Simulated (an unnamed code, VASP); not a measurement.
**TePb: VASP beside the unnamed code**

Contents of POSCAR:

```
TePb
1.0
    0.0785914763      3.2678368520      3.2678368520
    3.2678368520      0.0785914763      3.2678368520
    3.3464283283      3.3464283283      0.0000000000
Pb Te
1 1
Direct
    0.0000000000      0.0000000000      0.0000000000
    0.5000000000      0.5000000000      0.5000000000
```

INCAR.step1

```
PREC = Accurate
ENCUT = 520
ISMEAR = 0
SIGMA = 0.01
LREAL = False
LASPH = True
NELM = 60
NBANDS = 17
GGA = PE
ALGO = Normal
EDIFF = 1E-4
LWAVE = True
LCHARG = False
```

The input INCAR.step2:

```
PREC = Accurate
ENCUT = 520
EDIFF = 1E-7
ISMEAR = 0
SIGMA = 0.01
LREAL = False
LASPH = True
NELM = 60
ALGO = Normal
ISIF = 2
LWAVE = False
LCHARG = False
METAGGA = R2SCAN
LMIXTAU = True
NBANDS = 17
ISTART = 1
```

Contents of KPOINTS:

```
Automatic mesh
0
Gamma
  8 8 8
```

Input for the unnamed code:

```yaml
crystal:
  lattice:
    - [0.0785914763, 3.267836852, 3.267836852]
    - [3.267836852, 0.0785914763, 3.267836852]
    - [3.3464283283, 3.3464283283, 0.0]
  atoms:
    - { symbol: Pb, position: [0.0, 0.0, 0.0] }
    - { symbol: Te, position: [0.5, 0.5, 0.5] }
kpoints:
  mp_grid: { grid: [8, 8, 8] }
  band_path:
    path:
      - [0.0, 0.0, 0.0]
      - [0.5, 0.0, 0.5]
      - [0.625, 0.25, 0.625]
      - [0.375, 0.375, 0.75]
      - [0.5, 0.5, 0.5]
      - [0.5, 0.25, 0.75]
      - [0.0, 0.0, 0.5]
      - [0.0, 0.5, 0.0]
    npoints: 1
hamiltonian:
  xc: r2scan
scf:
  occupations: { method: fixed }
  n_extra_bands: 4
output:
  forces: true
  stress: true
  eigenvalues: true
```

Change from the starting cell: shear_xy strain +4.8%.

Alike in both runs: task single point; functional r2SCAN; k mesh 8 × 8 × 8; no spin polarisation.

|  | VASP | unnamed code |
| --- | --- | --- |
| version | VASP 6.6.1 | unnamed code |
| potentials or method | VASP PAW PBE potentials, release 64 (Pb_d, Te) | plane waves, PAW |
| plane-wave cutoff (eV) | 520 | 500 |
| occupations | gaussian, width 0.01 eV | fixed |
| valence electrons in the cell | 20 | 30 |

|  | VASP | unnamed code | unnamed code less VASP |
| --- | --- | --- | --- |
| gap on the k mesh at the Fermi level (eV) | 0.82 | 0.82 | -0.004 |
| pressure (GPa) | 0.0 | 0.0 | +0.01 |
| traceless stress, the component that is largest in VASP (GPa) | -0.74 | -0.74 | 0.000 |

VASP's potentials were made for PBE, not for r2SCAN. VASP's potentials hold 20 valence electrons a cell and the unnamed code's 30, so a difference there can come from the potentials and not from the codes.

Spin-orbit coupling is off throughout.

How long it took:

- unnamed code: 10 s of wall time on 4 threads of an Arm Neoverse N1, started by `dft run input.yaml --threads 4 --pin off --max-ram 3686MiB --backend cpu --events-out ev --progress --plain --runs-dir out`.

Each time is that of a single run on a shared host, so it is rough. A time includes anything else that the run computed. The unnamed code was a development build. These times show the scale of the cost.
